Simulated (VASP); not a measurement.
# SiTeS in VASP: settings compared, part 2 of 2

VASP 6.6.1. Earlier steps stand in the parts before.

### 4 Single point, r2SCAN

This run uses another cell than the first one.

POSCAR

```
SiTeS
1.0
    3.5392659133      0.0000000000      0.0000000000
   -1.7696329567      3.0650941917      0.0000000000
    0.0000000000      0.0000000000     29.4439324216
Si S Te
1 1 1
Direct
    0.0000000000      0.0000000000      0.3106656085
    0.3333333333      0.6666666667      0.3531370916
    0.6666666667      0.3333333333      0.2531943780
```

INCAR.step1

```
SYSTEM = SiTeS
PREC = Accurate ; ENCUT = 520
ISMEAR = -1 ; SIGMA = 0.02
LREAL = .FALSE. ; LASPH = .TRUE.
NELM = 100 ; LDIPOL = .TRUE.
IDIPOL = 3 ; DIPOL = 0.5 0.5 0.306
NBANDS = 15 ; GGA = PE
ALGO = Normal ; EDIFF = 1E-4
LWAVE = .TRUE. ; LCHARG = .FALSE.
```

INCAR.step2

```
SYSTEM = SiTeS
PREC = Accurate ; ENCUT = 520
EDIFF = 1E-7 ; ISMEAR = -1
SIGMA = 0.02 ; LREAL = .FALSE.
LASPH = .TRUE. ; NELM = 100
ALGO = Normal ; ISIF = 2
LWAVE = .FALSE. ; LCHARG = .TRUE.
LDIPOL = .TRUE. ; IDIPOL = 3
DIPOL = 0.5 0.5 0.306 ; METAGGA = R2SCAN
LMIXTAU = .TRUE. ; LELF = .TRUE.
LVHAR = .TRUE. ; LVACPOTAV = .TRUE.
NBANDS = 15 ; ISTART = 1
```

KPOINTS

```
regular mesh
0
G
  12 12 1
  0 0 0
```

Potentials or basis: VASP PAW PBE potentials, release 64 (Si, S, Te).

The run is started by

```console
> cat potpaw_PBE.64/Si/POTCAR potpaw_PBE.64/S/POTCAR potpaw_PBE.64/Te/POTCAR > POTCAR
> cp INCAR.step1 INCAR
> mpirun -np 1 vasp_std > vasp.out
> cp INCAR.step2 INCAR
> mpirun -np 1 vasp_std > vasp.out
```

OUTCAR:

```text
SYSTEM = SiTeS
   PREC = Accurate
   ENCUT = 520
   EDIFF = 1E-7
   ISMEAR = -1
   LREAL = .FALSE.
   LASPH = .TRUE.
   NELM = 100
   ISIF = 2
   METAGGA = R2SCAN
   ISTART = 1

 ion  position               nearest neighbor table
   1  0.000  0.000  0.311-   2 2.40   2 2.40   2 2.40   3 2.65   3 2.65   3 2.65
   2  0.333  0.667  0.353-   1 2.40   1 2.40   1 2.40
   3  0.667  0.333  0.253-   1 2.65   1 2.65   1 2.65

  LATTYP: Found a hexagonal cell.
 ALAT       =     3.5392659133
 C/A-ratio  =     8.3192201838

  Lattice vectors:

 A1 = (   3.5392659133,   0.0000000000,   0.0000000000)
 A2 = (  -1.7696329567,   3.0650941917,   0.0000000000)
 A3 = (   0.0000000000,   0.0000000000,  29.4439324216)

Analysis of symmetry for initial positions (statically):
=====================================================================
 Subroutine PRICEL returns:
 Original cell was already a primitive cell.

 Routine SETGRP: Setting up the symmetry group for a
 hexagonal supercell.

 Subroutine GETGRP returns: Found  6 space group operations
 (whereof  6 operations were pure point group operations)
 out of a pool of 24 trial point group operations.

The static configuration has the point symmetry C_3v.

Analysis of symmetry for dynamics (positions and initial velocities):
=====================================================================
 Subroutine PRICEL returns:
 Original cell was already a primitive cell.

 Routine SETGRP: Setting up the symmetry group for a
 hexagonal supercell.

 Subroutine GETGRP returns: Found  6 space group operations
 (whereof  6 operations were pure point group operations)
 out of a pool of 24 trial point group operations.

The dynamic configuration has the point symmetry C_3v.

 Subroutine INISYM returns: Found  6 space group operations
 (whereof  6 operations are pure point group operations),
 and found     1 'primitive' translations

[... 124 lines left out ...]
 maximum number of plane-waves:      8713
 NGX is ok and might be reduce to    28
   NGX = 13   NGY = 13   NGZ =109

 number of electron      15.9999999 magnetization

 dipolmoment           0.000000      0.000000      0.042139 electrons x Angstroem

 Free energy of the ion-electron system (eV)
  ---------------------------------------------------
  ext. energy  EPLUGINS =         0.00000000
  ---------------------------------------------------
  free energy    TOTEN  =       -42.51816997 eV

  energy without entropy =      -42.51729669  energy(sigma->0) =      -42.51773333

 E-fermi :  -2.5186     XC(G=0):  -2.3746

 val. band max:       -2.5497424919   @ k =   0.1667   0.0000   0.0000
 cond. band min:      -2.4090570194   @ k =   0.4167   0.0833   0.0000
 fundamental gap:      0.1406854725
 Fermi energy:        -2.5186193925

 k-point     1 :       0.0000    0.0000    0.0000
  band No.  band energies     occupation
      1     -18.5150      2.00000
      2     -15.8636      2.00000
      3      -9.3769      2.00000
      4      -5.1458      2.00000
      5      -5.1458      2.00000
      6      -5.0409      2.00000
      7      -2.2642      0.00001
      8      -2.2642      0.00001
      9      -1.2747      0.00000
     10       1.1776      0.00000
     11       1.1776      0.00000
     12       1.3359      0.00000
     13       2.0753      0.00000
     14       2.4228      0.00000
[... 311 lines left out ...]
      2     -13.6948      2.00000
      3     -11.8578      2.00000
      4      -8.4617      2.00000
      5      -7.9598      2.00000
      6      -7.8831      2.00000
      7      -4.9730      2.00000
      8      -4.3497      2.00000
      9      -1.5437      0.00000
     10       1.7220      0.00000
     11       2.7897      0.00000
     12       2.9189      0.00000
     13       4.9858      0.00000
     14       5.1274      0.00000
     15       5.5810      0.00000

------------------------ aborting loop because EDIFF is reached ----------------------------------------

 vacuum level on the upper side and lower side of the slab       (xc-potential included)         0.214        -0.269

  FORCE on cell =-STRESS in cart. coord.  units (eV):
  Direction    XX          YY          ZZ          XY          YZ          ZX
  --------------------------------------------------------------------------------------
  -------------------------------------------------------------------------------------
  Total       -0.0151365     -0.0151365      0.0091540      0.0000000     -0.0000000      0.0000000
  in kB       -0.0759250     -0.0759250      0.0459163      0.0000000     -0.0000000      0.0000000
  external PRESSURE =      -0.0353112 kB  Pullay stress =       0.0000000 kB

 VOLUME and BASIS-vectors are now :
 -----------------------------------------------------------------------------
  energy-cutoff  :      520.00
  volume of cell :      319.41
      direct lattice vectors                 reciprocal lattice vectors
     3.539265913  0.000000000  0.000000000     0.282544467  0.163127124  0.000000000
    -1.769632957  3.065094192  0.000000000     0.000000000  0.326254248  0.000000000
     0.000000000  0.000000000 29.443932422     0.000000000  0.000000000  0.033962855

 POSITION                                       TOTAL-FORCE (eV/Angst)
 -----------------------------------------------------------------------------------
      0.00000      0.00000      9.14722        -0.000000     -0.000000      0.032576
     -0.00000      2.04340     10.39774         0.000000     -0.000000     -0.012616
      1.76963      1.02170      7.45504         0.000000      0.000000     -0.019960
 -----------------------------------------------------------------------------------
    total drift:                               -0.000001      0.000001     -0.001212

  FREE ENERGIE OF THE ION-ELECTRON SYSTEM (eV)
  ---------------------------------------------------
  free  energy   TOTEN  =       -42.5181699667 eV

  energy  without entropy=      -42.5172966944  energy(sigma->0) =      -42.51773333

 vacuum level on the upper side and lower side of the slab         2.786         2.083
```

Wall time 15 min (1 thread of Intel Xeon Platinum 8375C at 2.90GHz (Ice Lake), shared host); peak memory 0.53 GiB.

What came out:

| Property | Result |
| --- | --- |
| Free energy | -42.5182 eV |
| Largest force | 0.033 eV/Å |
| Band gap on the k mesh | zero (bands 8 and 9 overlap by 0.73 eV) |
| Work function of the upper face | 5.30 eV |
| Work function of the lower face | 4.60 eV |

Forces on the atoms (eV/Å):
```
Si   0.000  0.000  0.033
S    0.000  0.000 -0.013
Te   0.000  0.000 -0.020
```

Caveat: the PAW data sets were made with another functional, which shifts forces and pressure a little; spin-orbit coupling is left out, which moves the levels of the heavy elements.

### 5 Single point, r2SCAN

This run uses another cell than the first one.

POSCAR is that of step 4.

INCAR.step1

```
ALGO = Normal
DIPOL = 0.5 0.5 0.306
EDIFF = 1E-4
ENCUT = 520
GGA = PE
IDIPOL = 3
ISMEAR = -1
LASPH = True
LCHARG = False
LDIPOL = True
LREAL = False
LWAVE = True
NBANDS = 15
NELM = 80
PREC = Accurate
SIGMA = 0.02
```

INCAR.step2

```
ALGO = Normal
DIPOL = 0.5 0.5 0.306
EDIFF = 1E-6
ENCUT = 520
IDIPOL = 3
ISIF = 2
ISMEAR = -1
ISTART = 1
LASPH = True
LCHARG = False
LDIPOL = True
LMIXTAU = True
LREAL = False
LWAVE = False
METAGGA = R2SCAN
NBANDS = 15
NELM = 80
PREC = Accurate
SIGMA = 0.02
```

KPOINTS

```
k-points
0
Gamma
  12 12 1
```

The run is started by

```console
> cat potpaw_PBE.64/Si/POTCAR potpaw_PBE.64/S/POTCAR potpaw_PBE.64/Te/POTCAR > POTCAR
> cp INCAR.step1 INCAR
> mpirun -np 1 vasp_std > vasp.out
> cp INCAR.step2 INCAR
> mpirun -np 1 vasp_std > vasp.out
```

Wall time 12 min (1 thread of Intel Xeon Platinum 8375C at 2.90GHz (Ice Lake), shared host); peak memory 0.51 GiB.

It converged, with:

```
Free energy            : -42.5182 eV
Largest force          : 0.033 eV/Å
Band gap on the k mesh : zero (bands 8 and 9 overlap by 0.73 eV)
```

Forces in eV/Å, atoms in the order of the input:
```
Si   0.000  0.000  0.033
S    0.000  0.000 -0.013
Te   0.000  0.000 -0.020
```

Levels at points of the mesh, in eV from the Fermi level:
```csv
k point,band 5,band 6,band 7,band 8,band 9,band 10,band 11,band 12
"(0.00, 0.00, 0.00)",-2.63,-2.52,0.25,0.25,1.24,3.70,3.70,3.85
"(0.50, 0.00, 0.00)",-4.26,-3.79,-2.08,-1.02,-0.48,3.24,4.35,5.00
```

Caveat: the PAW data sets were made with another functional, which shifts forces and pressure a little; spin-orbit coupling is left out, which moves the levels of the heavy elements.

### 6 Overview

```csv
level,cell,gap on the mesh (eV),largest force (eV/Å)
PBE,"a = 3.524, b = 3.524, c = 29.444 Å, angles 90.0, 90.0, 120.0°, 3 atoms, atomic positions A",none,0.03
PBE,"a = 3.539, b = 3.539, c = 29.444 Å, angles 90.0, 90.0, 120.0°, 3 atoms, atomic positions B",none,0.44
r2SCAN,"a = 3.539, b = 3.539, c = 29.444 Å, angles 90.0, 90.0, 120.0°, 3 atoms, atomic positions B",none,0.03
```

Alike in all rows: task single point; potentials or basis VASP PAW PBE potentials, release 64 (Si, S, Te); no spin polarisation; k mesh 12 × 12 × 1; cutoff (eV) 520; smearing fermi-dirac 0.02 eV.

Caveats: spin-orbit coupling is left out, which moves the levels of the heavy elements; the PAW data sets were made with another functional, which shifts forces and pressure a little (at least some runs).

Absolute energies hang on the potentials; compare differences alone.

The gap in the log of VASP goes by the Fermi energy; the results here count the filled bands.